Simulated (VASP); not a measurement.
## LaBe: single point with PBE

LaBe:

```
La Be
1.0
     2.65754    0.00000    0.00000
     0.00000    2.65754    0.00000
     0.00000    0.00000    4.11311
La Be
1 1
Direct
  0.50000 0.50000 0.50000
  0.00000 0.00000 0.00000
```

The cell was generated, and may not be a known phase.

```
Program                : VASP 6.6.1
Task                   : single point
Functional             : PBE
Potentials or basis    : VASP PAW PBE potentials, release 64 (La, Be)
Cutoff                 : 600 eV
k mesh                 : 6 × 6 × 4
Occupations            : gaussian, width 0.1 eV
Spin                   : no spin polarisation
Dipole correction      : no
Further INCAR settings : ALGO = Normal; EDIFF = 1e-06; NBANDS = 14
```

```
Pressure               : 46.5 GPa
Band gap on the k mesh : zero (an odd number of electrons rules out a gap without spin polarisation)
```

Stress tensor (GPa, compression positive):
```
54.88  0.00  0.00
 0.00 54.88  0.00
 0.00  0.00 29.63
```

Levels at points of the mesh, in eV from the Fermi level:
| k point | band 3 | band 4 | band 5 | band 6 | band 7 | band 8 | band 9 | band 10 | band 11 | band 12 |
| --- | --- | --- | --- | --- | --- | --- | --- | --- | --- | --- |
| (0.00, 0.00, 0.00) | -12.48 | -12.48 | -6.36 | -1.76 | -0.01 | 2.21 | 2.43 | 3.68 | 3.68 | 4.57 |
| (0.50, 0.00, 0.00) | -15.44 | -11.29 | -3.54 | -3.12 | -1.37 | 1.50 | 1.61 | 3.01 | 3.93 | 4.57 |
| (0.50, 0.50, 0.00) | -18.77 | -14.07 | -5.57 | 0.08 | 0.08 | 0.42 | 0.42 | 0.43 | 3.03 | 4.24 |
| (0.00, 0.00, 0.50) | -12.45 | -12.45 | -2.36 | -1.63 | -0.82 | 0.98 | 2.23 | 2.59 | 3.73 | 3.73 |
| (0.50, 0.00, 0.50) | -15.97 | -11.27 | -5.36 | 0.14 | 0.77 | 1.75 | 2.41 | 2.89 | 3.73 | 4.65 |
| (0.50, 0.50, 0.50) | -18.71 | -14.39 | -5.55 | -2.92 | -2.92 | 0.12 | 3.11 | 3.11 | 4.23 | 4.50 |

It took 16 s on 1 thread of Intel Xeon 8481C (shared host), peak memory 0.18 GiB.

Caveat: the k points lie up to 0.39 Å⁻¹ apart, too coarse for converged energies and pressures of a metal; spin-orbit coupling is left out, which moves the levels of the heavy elements.
